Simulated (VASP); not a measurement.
## Ti3Sn: single point with LDA

The system is Ti3Sn.

```
Ti Sn
1.0
     4.15693    0.00000    0.00000
     0.00000    4.15693    0.00000
     0.00000    0.00000    4.15693
Ti Sn
3 1
Direct
  0.49642 0.49913 0.01290
  0.49693 0.99193 0.51475
  0.00139 0.50026 0.51415
  0.99661 0.99790 0.01498
```

```
Program                : VASP 6.6.1
Task                   : single point
Functional             : LDA
Potentials or basis    : VASP PAW LDA potentials, release 64 (Ti_sv, Sn_d)
Cutoff                 : 520 eV
k mesh                 : 4 × 4 × 4
Occupations            : fermi-dirac, width 0.05 eV
Spin                   : no spin polarisation
Dipole correction      : no
Further INCAR settings : ALGO = Normal; EDIFF = 1e-06; NBANDS = 33
```

```yaml
Pressure: -7.5 GPa
Largest_force: 0.112 eV/Å
Band_gap_on_the_k_mesh: zero (band 25 reaches 9.60 eV, above the bottom of band 26 at 8.79 eV)
```

Forces on the atoms (eV/Å):
```
Ti   0.032 -0.042  0.027
Ti   0.013  0.109 -0.012
Ti  -0.072 -0.085  0.011
Sn   0.027  0.018 -0.026
```

Levels at points of the mesh, in eV from the Fermi level:
```
           k point  band 21  band 22  band 23  band 24  band 25  band 26  band 27  band 28  band 29  band 30
(0.00, 0.00, 0.00)    -1.76    -1.10    -1.10    -1.10    -0.34    -0.34    -0.34     1.49     1.49     1.49
(0.50, 0.00, 0.00)    -2.01    -1.82    -0.67    -0.50     0.38     0.39     0.57     0.83     1.51     1.59
(0.00, 0.50, 0.00)    -2.01    -1.82    -0.67    -0.50     0.39     0.39     0.56     0.83     1.54     1.59
(0.00, 0.00, 0.50)    -2.01    -1.82    -0.67    -0.50     0.38     0.39     0.57     0.83     1.51     1.59
(0.50, 0.50, 0.00)    -2.31    -1.48    -0.43    -0.35    -0.34     0.55     0.56     1.30     1.30     1.43
(0.00, 0.50, 0.50)    -2.31    -1.48    -0.43    -0.35    -0.35     0.55     0.56     1.30     1.31     1.43
(0.50, 0.00, 0.50)    -2.31    -1.48    -0.43    -0.35    -0.35     0.56     0.56     1.29     1.32     1.43
(0.50, 0.50, 0.50)    -2.43    -1.92    -1.92    -1.92     0.47     0.48     0.48     0.72     1.54     1.54
```

It took 49 s on 1 thread of Intel(R) Xeon(R) Platinum 8375C CPU @ 2.90GHz (Ice Lake), on a shared host, peak memory 0.2 GiB.

Caveat: the k points lie up to 0.38 Å⁻¹ apart; spin-orbit coupling is left out, which moves the levels of the heavy elements.
